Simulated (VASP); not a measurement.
# V2N3 (P-3m1) in VASP: relaxation of the atoms with PBEsol

Aim: the relaxation of the atoms of V2N3 with PBEsol.

All numbers are computed with VASP 6.6.1; they aren't measurements. Logs are shortened: lines on timing, memory, paths and dates and some standing lists are left out, and cuts for length are marked.

### 1 The cell of the first run

Symmetry: P-3m1, No. 164, trigonal system. The conventional cell has a = 2.818 Å, b = 2.818 Å, c = 6.257 Å, α = 90.00°, β = 90.00°, γ = 120.00°. V (site symmetry 3m) has 6 N at 2.03 to 2.05 Å within 2.7 Å. N (site symmetry -3m) has 6 V at 2.05 Å and 2 N at 2.46 Å within 2.7 Å. N (site symmetry 3m) has 1 N at 1.34 Å within 1.8 Å.

### 2 Relaxation of the atoms, PBEsol

The input, INCAR:

```
ALGO     = Normal         # electronic algorithm
EDIFF    = 1E-6           # SCF threshold, eV
EDIFFG   = -0.01          # ionic threshold
ENCUT    = 520            # plane-wave cutoff, eV
GGA      = PS             # functional
IBRION   = 2              # ionic algorithm
ISIF     = 2              # what is computed and relaxed
ISMEAR   = 0              # smearing method
LASPH    = True           # aspherical terms in the spheres
LCHARG   = False          # write CHGCAR
LREAL    = False          # projectors in reciprocal space
LWAVE    = False          # write WAVECAR
NELM     = 60             # most SCF steps
NSW      = 60             # ionic steps
PREC     = Accurate       # precision mode
SIGMA    = 0.1            # smearing width, eV
```

The input, KPOINTS:

```
k-points
0
Gamma
  12 12 6
```

The input, POSCAR:

```
V2N3
1.0
    2.8180178473      0.0000000000      0.0000000000
   -1.4090089237      2.4404750441      0.0000000000
    0.0000000000      0.0000000000      6.2570650000
V N
2 3
Direct
    0.6666666700      0.3333333300      0.3016290000
    0.3333333300      0.6666666700      0.6983710000
    0.0000000000      0.0000000000      0.5000000000
    0.0000000000      0.0000000000      0.1069410000
    0.0000000000      0.0000000000      0.8930590000
```

Potentials or basis: VASP PAW PBE potentials, release 64 (V_sv, N).

Launch:

```sh
$ cat potpaw_PBE.64/V_sv/POTCAR potpaw_PBE.64/N/POTCAR > POTCAR
$ mpirun -np 1 vasp_std > vasp.out
```

OUTCAR:

```text
EDIFF = 1E-6
   EDIFFG = -0.01
   ENCUT = 520
   GGA = PS
   IBRION = 2
   ISIF = 2
   ISMEAR = 0
   LASPH = True
   LREAL = False
   NELM = 60
   NSW = 60
   PREC = Accurate

 ion  position               nearest neighbor table
   1  0.667  0.333  0.302-   4 2.03   4 2.03   4 2.03   3 2.05   3 2.05   3 2.05
   2  0.333  0.667  0.698-   5 2.03   5 2.03   5 2.03   3 2.05   3 2.05   3 2.05
   3  0.000  0.000  0.500-   1 2.05   2 2.05   1 2.05   2 2.05   1 2.05   2 2.05
   4  0.000  0.000  0.107-   5 1.34   1 2.03   1 2.03   1 2.03
   5  0.000  0.000  0.893-   4 1.34   2 2.03   2 2.03   2 2.03

  LATTYP: Found a hexagonal cell.
 ALAT       =     2.8180178473
 C/A-ratio  =     2.2203780597

  Lattice vectors:

 A1 = (   2.8180178473,   0.0000000000,   0.0000000000)
 A2 = (  -1.4090089237,   2.4404750441,   0.0000000000)
 A3 = (   0.0000000000,   0.0000000000,   6.2570650000)

Analysis of symmetry for initial positions (statically):
=====================================================================
 Subroutine PRICEL returns:
 Original cell was already a primitive cell.

 Routine SETGRP: Setting up the symmetry group for a
 hexagonal supercell.

 Subroutine GETGRP returns: Found 12 space group operations
 (whereof 12 operations were pure point group operations)
 out of a pool of 24 trial point group operations.

The static configuration has the point symmetry D_3d.

Analysis of symmetry for dynamics (positions and initial velocities):
=====================================================================
 Subroutine PRICEL returns:
 Original cell was already a primitive cell.

 Routine SETGRP: Setting up the symmetry group for a
 hexagonal supercell.

 Subroutine GETGRP returns: Found 12 space group operations
 (whereof 12 operations were pure point group operations)
 out of a pool of 24 trial point group operations.

The dynamic configuration has the point symmetry D_3d.

 Subroutine INISYM returns: Found 12 space group operations
 (whereof 12 operations are pure point group operations),
 and found     1 'primitive' translations

----------------------------------------------------------------------------------------

                                     Primitive cell

  volume of cell :      43.0317

  direct lattice vectors                    reciprocal lattice vectors
     2.818017847  0.000000000  0.000000000     0.354859357  0.204878145  0.000000000
    -1.409008924  2.440475044  0.000000000     0.000000000  0.409756290  0.000000000
     0.000000000  0.000000000  6.257065000     0.000000000  0.000000000  0.159819340

  length of vectors
     2.818017847  2.818017847  6.257065000     0.409756290  0.409756290  0.159819340

  position of ions in fractional coordinates (direct lattice)
     0.666666670  0.333333330  0.301629000
     0.333333330  0.666666670  0.698371000
     0.000000000  0.000000000  0.500000000
     0.000000000  0.000000000  0.106941000
     0.000000000  0.000000000  0.893059000

  ion indices of the primitive-cell ions
   primitive index   ion index
                 1           1
                 2           2
                 3           3
                 4           4
                 5           5

----------------------------------------------------------------------------------------

 KPOINTS: k-points

Automatic generation of k-mesh.
 Grid dimensions read from file:
 generate k-points for:   12   12    6

 Generating k-lattice:

  Cartesian coordinates                     Fractional coordinates (reciprocal lattice)
     0.029571613  0.017073179  0.000000000     0.083333333  0.000000000  0.000000000
     0.000000000  0.034146358  0.000000000     0.000000000  0.083333333  0.000000000
     0.000000000  0.000000000  0.026636557     0.000000000  0.000000000  0.166666667

  Length of vectors
     0.034146358  0.034146358  0.026636557

  Shift w.r.t. Gamma in fractional coordinates (k-lattice)
     0.000000000  0.000000000  0.000000000

 Subroutine IBZKPT returns following result:
 ===========================================

 Found    100 irreducible k-points:

 Following reciprocal coordinates:
            Coordinates               Weight
  0.000000  0.000000  0.000000      1.000000
  0.083333 -0.000000  0.000000      6.000000
  0.166667 -0.000000  0.000000      6.000000
  0.250000 -0.000000  0.000000      6.000000
  0.333333 -0.000000  0.000000      6.000000
  0.416667 -0.000000  0.000000      6.000000
[... 16 lines left out ...]
  0.166667 -0.000000  0.166667      6.000000
  0.000000  0.166667  0.166667      6.000000
 [... further k-points ...]
   k-points           NKPTS =    100   k-points in BZ     NKDIM =    100   number of bands    NBANDS=     24
   number of dos      NEDOS =    301   number of ions     NIONS =      5
   total plane-waves  NPLWV =  27648
   dimension x,y,z NGX =    24 NGY =   24 NGZ =   48
   dimension x,y,z NGXF=    48 NGYF=   48 NGZF=   96
   ions per type =               2   3
   NGX,Y,Z   is equivalent  to a cutoff of  14.16, 14.16, 12.75 a.u.
   NGXF,Y,Z  is equivalent  to a cutoff of  28.32, 28.32, 25.51 a.u.
 SYSTEM =  unknown system
   PREC   = accura    normal or accurate (medium, high low for compatibility)
   ISTART =      0    job   : 0-new  1-cont  2-samecut
   ICHARG =      2    charge: 1-file 2-atom 10-const
   ISPIN  =      1    spin polarized calculation?
   LNONCOLLINEAR =      F non collinear calculations
   LSORBIT =      F    spin-orbit coupling
   LASPH  =      T    aspherical Exc in radial PAW
   ENCUT  =  520.0 eV  38.22 Ry    6.18 a.u.   5.24  5.24 11.63*2*pi/ulx,y,z
   NELM   =     60;   NELMIN=  2; NELMDL= -5     # of ELM steps
   EDIFF  = 0.1E-05   stopping-criterion for ELM
   LREAL  =      F    real-space projection
   EDIFFG = -.1E-01   stopping-criterion for IOM
   NSW    =     60    number of steps for IOM
   IBRION =      2    ionic relax: 0-MD 1-quasi-New 2-CG
   NFREE  =      1    steps in history (QN), initial steepest desc. (CG)
   ISIF   =      2    stress and relaxation
   ISYM   =      2    0-nonsym 1-usesym 2-fastsym
   POTIM  = 0.5000    time-step for ionic-motion
   TEBEG  =    0.0;   TEEND  =   0.0 temperature during run
   PSTRESS=    0.0 pullay stress
   NELECT =      41.0000    total number of electrons
   NUPDOWN=      -1.0000    fix difference up-down
   EMIN   =  10.00;   EMAX   =-10.00  energy-range for DOS
   EFERMI =   0.00;   METHOD = LEGACY
   ISMEAR =     0;   SIGMA  =   0.10  broadening in eV -4-tet -1-fermi 0-gaus
   EFERMI_NEDOS =   21; number of points for ismear=-14 and -15
   IALGO  =     38    algorithm
   IMIX   =      4    mixing-type and parameters
     AMIX     =   0.40;   BMIX     =  1.00
     AMIX_MAG =   1.60;   BMIX_MAG =  1.00
  volume/ion in A,a.u.               =       8.61        58.08
  Fermi-wavevector in a.u.,A,eV,Ry     =   1.610917  3.044192 35.307852  2.595054
  Thomas-Fermi vector in A             =   2.706391
   LORBIT       =      0    0 simple, 1 ext, 2 COOP (PROOUT), +10 PAW based schemes
   GGA     = PS    functional components
   LHFCALC =     F    Hartree Fock is set to
   AEXX    =    0.0000 exact exchange contribution
   IVDW    =     0    specifies the selected vdW correction
   LEPSILON=     F    determine dielectric tensor
   LRPA    =     F    only Hartree local field effects (RPA)
 conjugate gradient relaxation of ions
 non-spin polarized calculation
 Gauss-broadening in eV      SIGMA  =   0.10
  energy-cutoff  :      520.00
  volume of cell :       43.03
 maximum number of plane-waves:      1176
 NGX is ok and might be reduce to    24

--------------------------------------- Ionic step        1  -------------------------------------------

 number of electron      41.0000002 magnetization

 Free energy of the ion-electron system (eV)
  ---------------------------------------------------
  ext. energy  EPLUGINS =         0.00000000
  ---------------------------------------------------
  free energy    TOTEN  =       -49.84823349 eV

  energy without entropy =      -49.83723539  energy(sigma->0) =      -49.84273444

------------------------ aborting loop because EDIFF is reached ----------------------------------------

  FORCE on cell =-STRESS in cart. coord.  units (eV):
  Direction    XX          YY          ZZ          XY          YZ          ZX
  --------------------------------------------------------------------------------------
  -------------------------------------------------------------------------------------
  Total       -2.7239284     -2.7239284     -2.9705911      0.0000000      0.0000000     -0.0000000
  in kB     -101.4185708   -101.4185708   -110.6024348      0.0000000      0.0000000     -0.0000000
  external PRESSURE =    -104.4798588 kB  Pullay stress =       0.0000000 kB
[... 141 lines left out ...]
  energy  without entropy=      -49.8375408891  energy(sigma->0) =      -49.84303639

--------------------------------------- Ionic step        5  -------------------------------------------

 number of electron      41.0000002 magnetization

 Free energy of the ion-electron system (eV)
  ---------------------------------------------------
  ext. energy  EPLUGINS =         0.00000000
  ---------------------------------------------------
  free energy    TOTEN  =       -49.84854057 eV

  energy without entropy =      -49.83752972  energy(sigma->0) =      -49.84303515

 E-fermi :   9.8136     XC(G=0): -13.3885

 val. band max:        9.7943994687   @ k =   0.3333  -0.0000   0.5000
 cond. band min:       9.8262961343   @ k =   0.3333   0.3333   0.5000
 fundamental gap:      0.0318966656
 Fermi energy:         9.8136092095

 k-point     1 :       0.0000    0.0000    0.0000
  band No.  band energies     occupation
      1     -54.6780      2.00000
      2     -54.6458      2.00000
      3     -28.7255      2.00000
      4     -28.4700      2.00000
      5     -28.4459      2.00000
      6     -28.4459      2.00000
[... 637 lines left out ...]
     23      11.3616      0.00000
     24      11.5808      0.00000

 [... further k-points ...]

------------------------ aborting loop because EDIFF is reached ----------------------------------------

  FORCE on cell =-STRESS in cart. coord.  units (eV):
  Direction    XX          YY          ZZ          XY          YZ          ZX
  --------------------------------------------------------------------------------------
  -------------------------------------------------------------------------------------
  Total       -2.7005133     -2.7005133     -3.1048539      0.0000000      0.0000000      0.0000000
  in kB     -100.5467713   -100.5467713   -115.6013680      0.0000000      0.0000000      0.0000000
  external PRESSURE =    -105.5649702 kB  Pullay stress =       0.0000000 kB
[... 20 lines left out ...]
  FREE ENERGIE OF THE ION-ELECTRON SYSTEM (eV)
  ---------------------------------------------------
  free  energy   TOTEN  =       -49.8485405746 eV

  energy  without entropy=      -49.8375297224  energy(sigma->0) =      -49.84303515

 reached required accuracy - stopping structural energy minimisation
```

Wall time 2.9 min (1 thread of Intel Xeon (Emerald Rapids), shared host); peak memory 0.23 GiB.

Results:

- Free energy: -49.8485 eV
- Energy gained by relaxing: 0.1 meV/atom
- Ionic steps: 5
- Pressure after relaxing: -10.6 GPa
- Band gap on the k mesh: zero (an odd number of electrons rules out a gap without spin polarisation)

The path:
| step | energy change (eV) | largest force (eV/Å) | pressure (GPa) |
| --- | --- | --- | --- |
| 1 | 0.0000 | 0.1212 | -10.45 |
| 2 | 0.0007 | 0.2469 | -10.73 |
| 3 | -0.0003 | 0.0274 | -10.58 |
| 4 | -0.0003 | 0.0178 | -10.60 |
| 5 | -0.0003 | 0.0010 | -10.56 |

Final structure:
```
CELL_PARAMETERS angstrom
2.81802 0.00000 0.00000
-1.40901 2.44048 0.00000
0.00000 0.00000 6.25706
ATOMIC_POSITIONS crystal
V 0.66667 0.33333 0.30188
V 0.33333 0.66667 0.69812
N 0.00000 0.00000 0.50000
N 0.00000 0.00000 0.10725
N 0.00000 0.00000 0.89275
```

Caveat: the PAW data sets were made with another functional, which shifts forces and pressure a little; an odd number of electrons without spin polarisation forces a metal; a magnetic or distorted state may lie lower; the run has no spin polarisation.

The gap in the log of VASP goes by the Fermi energy; the results here count the filled bands.